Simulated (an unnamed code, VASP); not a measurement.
**One calculation of BaH, two programs**

Contents of INCAR:

```
SYSTEM = BaH
ALGO     = Normal         ! electronic algorithm
EDIFF    = 1E-7           ! SCF threshold, eV
EDIFFG   = -0.001         ! ionic threshold
ENCUT    = 500            ! plane-wave cutoff, eV
GGA      = PE             ! functional
GGA_COMPAT= .FALSE.      
IBRION   = 2              ! ionic algorithm
ISIF     = 3              ! what is computed and relaxed
ISMEAR   = -1             ! smearing method
LASPH    = .TRUE.         ! aspherical terms in the spheres
LCHARG   = .FALSE.        ! write CHGCAR
LREAL    = .FALSE.        ! projectors in reciprocal space
LWAVE    = .FALSE.        ! write WAVECAR
NELM     = 120            ! most SCF steps
NELMIN   = 4            
NSW      = 80             ! ionic steps
PREC     = Accurate       ! precision mode
SIGMA    = 0.15           ! smearing width, eV
```

KPOINTS

```
k-points
0
G
  20 20 20
  0 0 0
```

File POSCAR:

```
BaH
1.0
   -2.0541866851      2.0541866851      2.9041680576
    2.0541866851     -2.0541866851      2.9041680576
    2.0541866851      2.0541866851     -2.9041680576
Ba H
1 1
Direct
    0.0000000000      0.0000000000      0.0000000000
    0.5000000000      0.5000000000      0.0000000000
```

Input for the unnamed code:

```yaml
crystal:
  lattice:
    - [-2.0541866851, 2.0541866851, 2.9041680576]
    - [2.0541866851, -2.0541866851, 2.9041680576]
    - [2.0541866851, 2.0541866851, -2.9041680576]
  atoms:
    - { symbol: Ba, position: [0.0, 0.0, 0.0] }
    - { symbol: H, position: [0.5, 0.5, 0.0] }
basis:
  ecutwfc: 420
kpoints:
  mp_grid: { grid: [20, 20, 20] }
hamiltonian:
  xc: pbe
scf:
  occupations: { method: fermi_dirac, width: 0.15 }
output:
  forces: true
  stress: true
  eigenvalues: true
relax:
  adjacent_minimum: "off"
  f_tol: 0.001
  max_steps: 60
  cell: { stress_tol: 0.01 }
```

Alike in both runs: task relaxation of cell and atoms; functional PBE; k mesh 20 × 20 × 20; occupations fermi-dirac, width 0.15 eV; no spin polarisation.

|  | VASP | unnamed code |
| --- | --- | --- |
| version | VASP 6.6.1 | unnamed code |
| potentials or method | VASP PAW PBE potentials, release 64 (Ba_sv, H) | scalar-relativistic, plane waves, PAW |
| plane-wave cutoff (eV) | 500 | 420 |
| valence electrons in the cell | 11 | 11 |

```csv
,VASP,unnamed code,unnamed code less VASP
"gap on the k mesh at the Fermi level, each at its own relaxed structure (eV)",none,none,-
relaxed volume (Å³/atom),25.02,24.63,-0.391
relaxed length of the cell vector where the two differ most in proportion (Å),4.136,4.114,-0.0217
```

A gap of «none» marks a metal or a gap that the smearing closes.

Neither program's run includes spin-orbit coupling.

Cost of the runs:

|  | unnamed code | VASP |
| --- | --- | --- |
| wall time | 69 s | not given |
| run on | 1 thread | 1 core |
| processor | Intel Xeon Platinum 8375C (Ice Lake) | Intel Xeon 8259CL |
| launch command | `dft run input.yaml --threads 1 --pin off --max-ram 2048MiB --backend cpu --events-out ev --progress --plain --runs-dir out` | `mpirun -np 1 vasp_std > vasp.out` |

Each time is that of a single run on a shared host, so it is rough. The unnamed code's time covers its whole relaxation, of 3 steps. The unnamed code was a development build.
